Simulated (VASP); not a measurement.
Crystal: IrC.

```xyz
4
Lattice="3.2698 0.0000 0.0000 0.0000 3.2698 0.0000 0.0000 0.0000 4.4004" Properties=species:S:1:pos:R:3 pbc="T T T"
Ir    0.0000    1.6349    1.1957
Ir    1.6349    0.0000    3.2047
C     0.0000    0.0000    0.0000
C     1.6349    1.6349    0.0000
```

| Quantity | Value |
| --- | --- |
| Program | VASP 6.6.1 |
| Task | relaxation of cell and atoms |
| Functional | PBE |
| Potentials or basis | VASP PAW PBE potentials, release 64 (Ir, C) |
| Cutoff | 600 eV |
| k mesh | 14 × 14 × 10 |
| Occupations | gaussian, width 0.1 eV |
| Spin | no spin polarisation |

At the start: pressure 2.3 GPa; volume 11.76 Å³/atom.

Question: Where does the relaxation end?

Answer: Over 10 steps the energy falls by 5.7 meV/atom and the volume is 11.78 Å³/atom (+0.2 %); space group P4/nmm (No. 129, to 0.1 Å) before and after.

The path:
```tsv
step	energy change (eV)	largest force (eV/Å)	pressure (GPa)	volume (Å³)
1	0.0000	0.1666	2.35	47.05
2	0.0047	0.5375	-5.72	48.23
3	-0.0070	0.1494	-1.27	47.56
4	-0.0179	0.0550	-0.73	47.55
5	-0.0197	0.1723	-0.39	47.53
6	-0.0222	0.0597	-0.33	47.34
7	-0.0227	0.0353	-0.28	47.17
8	-0.0227	0.0276	-0.28	47.18
9	-0.0223	0.0792	0.96	46.99
10	-0.0228	0.0023	0.01	47.14
```

Final structure:
```
Ir C
1.0
     3.32429    0.00000    0.00000
     0.00000    3.32429    0.00000
     0.00000    0.00000    4.26555
Ir C
2 2
Direct
  0.00000 0.50000 0.27471
  0.50000 0.00000 0.72529
  0.00000 0.00000 0.00000
  0.50000 0.50000 0.00000
```

Run time: the PBE cell relaxation behind this (4 atoms in its input) took 9.6 min (wall time) on one MPI rank of AMD EPYC 9R45 (Zen 5). The command was `mpirun -np 1 vasp_std > vasp.out`. The host was shared with other jobs.
